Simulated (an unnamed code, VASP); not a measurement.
## One calculation of NaH, two programs

The input INCAR:

```
SYSTEM = NaH
PREC = Accurate
ENCUT = 520
EDIFF = 1E-6
ISMEAR = -1
SIGMA = 0.02
LREAL = .False.
LASPH = .True.
NELM = 100
ALGO = Normal
ISIF = 2
LWAVE = .False.
LCHARG = .False.
GGA = PE
NBANDS = 11
```

KPOINTS

```
regular mesh
0
Gamma
  8 8 8
  0 0 0
```

POSCAR

```
NaH
1.0
    0.0000000000      2.5969210614      2.5847155324
    2.5969210614      0.0000000000      2.5847155324
    2.5969210614      2.5969210614      0.0000000000
Na H
1 1
Direct
    0.0000000000      0.0000000000      0.0000000000
    0.2500000000      0.2500000000      0.2500000000
```

Input for the unnamed code:

```yaml
crystal:
  lattice:
    - [0.0, 2.5969210614, 2.5847155324]
    - [2.5969210614, 0.0, 2.5847155324]
    - [2.5969210614, 2.5969210614, 0.0]
  atoms:
    - { symbol: Na, position: [0.0, 0.0, 0.0] }
    - { symbol: H, position: [0.25, 0.25, 0.25] }
kpoints:
  mp_grid: { grid: [8, 8, 8] }
  band_path:
    path:
      - [0.0, 0.0, 0.0]
      - [-0.5, -0.5, 0.0]
      - [-0.375, -0.375, 0.25]
      - [-0.375, 0.0, 0.375]
      - [0.0, 0.0, 0.5]
      - [-0.5, -0.25, 0.25]
    npoints: 1
hamiltonian:
  xc: pbe
scf:
  occupations: { method: fermi_dirac, width: 0.02 }
  n_extra_bands: 4
output:
  forces: true
  stress: true
  eigenvalues: true
```

Change from the starting cell: uniaxial_z strain -0.5%.

Alike in both runs: task single point; functional PBE; k mesh 8 × 8 × 8; occupations fermi-dirac, width 0.02 eV; no spin polarisation.

|  | VASP | unnamed code |
| --- | --- | --- |
| version | VASP 6.6.1 | unnamed code |
| potentials or method | VASP PAW PBE potentials, release 64 (Na_pv, H) | plane waves, PAW |
| plane-wave cutoff (eV) | 520 | 420 |
| valence electrons in the cell | 8 | 10 |

```tsv
	VASP	unnamed code	unnamed code less VASP
gap on the k mesh at the Fermi level (eV)	3.61	3.61	+0.002
pressure (GPa)	0.3	0.3	+0.02
```

The functional is the same, so the differences come from potentials, cutoffs and numerics. VASP's potentials hold 8 valence electrons a cell and the unnamed code's 10, so a difference there can come from the potentials and not from the codes.
